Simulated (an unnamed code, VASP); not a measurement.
**Mo in VASP and in the unnamed code**

```xyz
6
Lattice="2.7374 0.0000 0.0000 -0.9125 2.5808 0.0000 0.0000 0.0000 27.1753" Properties=species:S:1:pos:R:3 pbc="T T T"
Mo    0.4562    0.6452    8.0854
Mo    1.3687    1.9356   10.2199
Mo    0.4562    0.6452   12.4675
Mo    1.3687    1.9356   14.7078
Mo    0.4562    0.6452   16.9554
Mo    1.3687    1.9356   19.0899
```

Alike in both runs: functional PBE; k mesh 13 × 13 × 1; occupations fermi-dirac, width 0.1 eV; no spin polarisation.

The unnamed code relaxed the structure, and its values are those at the end. VASP's run is a single point on that final structure, the one shown.

|  | VASP | unnamed code |
| --- | --- | --- |
| version | VASP 6.6.1 | unnamed code |
| potentials or method | VASP PAW PBE potentials, release 64 (Mo_sv) | PAW with the unnamed code's default frozen-core files, scalar-relativistic |
| plane-wave cutoff (eV) | 520 | 420 |
| valence electrons in the cell | 84 | 84 |

```csv
,VASP,unnamed code,unnamed code less VASP
rms of the force components (eV/Å),0.010,0.001,-0.0089
```

The unnamed code's warnings: stress scf threshold loose.

Time and hardware:

|  | VASP | unnamed code |
| --- | --- | --- |
| wall time | not given | 124 s |
| run on | 1 core | 2 threads |
| processor | Intel Xeon 8259CL | Intel Xeon Platinum 8488C (Sapphire Rapids) |
| launch command | `mpirun -np 1 vasp_std > vasp.out` | `dft run input.yaml --threads 2 --pin off --max-ram 4096MiB --backend cpu --events-out ev --progress --plain --runs-dir out` |

Each time is that of a single run on a host shared with other jobs, which can slow it. The unnamed code's time covers its whole relaxation, of 6 steps. The unnamed code was a development build. These times show the scale of the cost.
